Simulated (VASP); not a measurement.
Write the native input for VASP 6.6.1 that does the following.

| Property | Result |
| --- | --- |
| Task | single point |
| Functional | PBE |
| Potentials or basis | VASP PAW PBE potentials, release 64 (Se) |
| Cutoff | 520 eV |
| k mesh | 16 × 16 × 16 |
| Occupations | fermi-dirac, width 0.03 eV |
| Spin | no spin polarisation |
| Dipole correction | no |
| Further INCAR settings | ALGO = Normal; EDIFF = 1e-07; NBANDS = 9 |

The structure of Se lies in POSCAR:

```
Se
1.0
    0.0000000000      2.1517078671      2.1517078671
    2.1517078671      0.0000000000      2.1517078671
    2.1517078671      2.1517078671      0.0000000000
Se
1
Direct
    0.0000000000      0.0000000000      0.0000000000
```

This cell differs from its parent crystal: volume scaled by 0.98.

One way to write it, as run:

INCAR

```
SYSTEM = Se
PREC = Accurate
ENCUT = 520
EDIFF = 1E-7
ISMEAR = -1
SIGMA = 0.03
LREAL = .FALSE.
LASPH = .TRUE.
NELM = 100
ALGO = Normal
ISIF = 2
LWAVE = .FALSE.
LCHARG = .TRUE.
GGA = PE
LELF = .TRUE.
LVHAR = .TRUE.
NBANDS = 9
```

KPOINTS

```
regular mesh
0
G
  16 16 16
  0 0 0
```

Potentials or basis: VASP PAW PBE potentials, release 64 (Se).

Launch:

```sh
$ cat potpaw_PBE.64/Se/POTCAR > POTCAR
$ mpirun -np 1 vasp_std > vasp.out
```

It gave:

| Property | Result |
| --- | --- |
| Pressure | 1.5 GPa |
| Band gap on the k mesh | zero (band 3 reaches 8.80 eV, above the bottom of band 4 at 3.35 eV) |

It took 6.3 s on 1 thread of Intel(R) Xeon(R) 6975P-C (Granite Rapids), on a shared host, peak memory 0.15 GiB.
